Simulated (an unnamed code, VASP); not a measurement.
One calculation of TiSi2, two programs

```
Ti Si
1.0
     1.75850   -6.67254    0.00004
     1.75861    6.67257   -0.00003
     0.00002   -0.00002    3.55600
Ti Si
2 4
Direct
  0.89753 0.10247 0.75001
  0.10246 0.89754 0.24999
  0.56005 0.43998 0.75000
  0.43995 0.56000 0.25001
  0.24968 0.75032 0.74999
  0.75033 0.24970 0.25000
```

Change from the starting cell: all atoms moved at random, sigma 0.02 Å a component; relaxed back.

Alike in both runs: functional PBEsol; k mesh 10 × 10 × 10; occupations gaussian, width 0.15 eV; no spin polarisation.

The unnamed code relaxed the structure, and its values are those at the end. VASP's run is a single point on that final structure, the one shown.

|  | VASP | unnamed code |
| --- | --- | --- |
| version | VASP 6.6.1 | unnamed code |
| potentials or method | VASP PAW PBE potentials, release 64 (Ti_sv, Si) | scalar-relativistic, plane waves, PAW |
| plane-wave cutoff (eV) | 500 | 420 |
| valence electrons in the cell | 40 | 40 |

```csv
,VASP,unnamed code,unnamed code less VASP
gap on the k mesh at the Fermi level (eV),none,none,-
pressure (GPa),0.1,0.0,-0.09
```

VASP's potentials were made for PBE, not for PBEsol. A gap of «none» marks a metal or a gap that the smearing closes. With one functional, cell and mesh, what is left measures potentials, basis and numerics.

Cost of the runs:

- unnamed code: 5.2 min of wall time on 2 threads of an Arm Neoverse V2, started by `dft run input.yaml --threads 2 --pin off --max-ram 5120MiB --backend cpu --events-out ev --progress --plain --runs-dir out`.

Each time is that of a single run on a host shared with other jobs, which can slow it. The unnamed code's time covers its whole relaxation, of 6 steps. The unnamed code was a development build. These times show the scale of the cost.
